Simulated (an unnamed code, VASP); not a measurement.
**InGaAs2: VASP beside the unnamed code**

File INCAR:

```
SYSTEM = InGaAs2
ALGO = Normal ; EDIFF = 1E-6
ENCUT = 500 ; GGA = PS
GGA_COMPAT = .FALSE. ; ISIF = 2
ISMEAR = 0 ; LASPH = .TRUE.
LCHARG = .TRUE. ; LELF = .TRUE.
LREAL = .FALSE. ; LVHAR = .TRUE.
LWAVE = .FALSE. ; NBANDS = 26
NELM = 120 ; PREC = Accurate
SIGMA = 0.15
```

The input KPOINTS:

```
k-points
0
G
  8 8 6
  0 0 0
```

POSCAR

```
InGaAs2
1.0
    3.9706874561     -0.2511099470     -0.0033157226
   -0.2511099470      4.1062996188     -0.4268434309
   -0.0047238103     -0.6081110029      5.9663190835
In Ga As
1 1 2
Direct
    0.0416220875      0.0230441112      0.4940753205
    0.4913652096      0.5465027891     -0.0122607422
    0.4623922241     -0.0607139423      0.7781431173
    0.0046204788      0.4911670420      0.2400423045
```

Input for the unnamed code:

```yaml
crystal:
  lattice:
    - [3.9706874561, -0.251109947, -0.0033157226]
    - [-0.251109947, 4.1062996188, -0.4268434309]
    - [-0.0047238103, -0.6081110029, 5.9663190835]
  atoms:
    - { symbol: In, position: [0.0416220875, 0.0230441112, 0.4940753205] }
    - { symbol: Ga, position: [0.4913652096, 0.5465027891, -0.0122607422] }
    - { symbol: As, position: [0.4623922241, -0.0607139423, 0.7781431173] }
    - { symbol: As, position: [0.0046204788, 0.491167042, 0.2400423045] }
basis:
  ecutwfc: 420
kpoints:
  mp_grid: { grid: [8, 8, 6] }
hamiltonian:
  xc: pbesol
scf:
  occupations: { method: gaussian, width: 0.15 }
output:
  forces: true
  stress: true
  eigenvalues: true
```

Change from the starting cell: all atoms moved at random, sigma 0.15 Å a component, cell strained at random, sigma 0.1.

Alike in both runs: task single point; functional PBEsol; k mesh 8 × 8 × 6; occupations gaussian, width 0.15 eV; no spin polarisation.

|  | VASP | unnamed code |
| --- | --- | --- |
| version | VASP 6.6.1 | unnamed code |
| potentials or method | VASP PAW PBE potentials, release 64 (In_d, Ga_d, As) | scalar-relativistic, plane waves, PAW |
| plane-wave cutoff (eV) | 500 | 420 |
| valence electrons in the cell | 36 | 56 |

```csv
,VASP,unnamed code,unnamed code less VASP
gap on the k mesh at the Fermi level (eV),none,none,-
pressure (GPa),4.8,4.7,-0.13
"traceless stress, the component that is largest in VASP (GPa)",6.06,6.08,+0.018
rms of the force components (eV/Å),1.361,1.355,-0.0056
```

VASP's potentials were made for PBE, not for PBEsol. Atom by atom the forces differ by 0.006 eV/Å (rms over components). A gap of «none» marks a metal or a gap that the smearing closes. With one functional, cell and mesh, what is left measures potentials, basis and numerics. VASP's potentials hold 36 valence electrons a cell and the unnamed code's 56, so a difference there can come from the potentials and not from the codes.

Cost of the runs:

|  | VASP | unnamed code |
| --- | --- | --- |
| wall time | not given | 61 s |
| run on | 1 core | 1 thread |
| processor | virtual AMD Turin | Arm Neoverse V2 |
| launch command | `mpirun -np 1 vasp_std > vasp.out` | `dft run input.yaml --threads 1 --pin off --max-ram 2560MiB --backend cpu --events-out ev --progress --plain --runs-dir out` |

Each run was timed once on a shared host, so it is rough. A run may also have computed things that aren't shown. The unnamed code was a development build. These times show the scale of the cost.
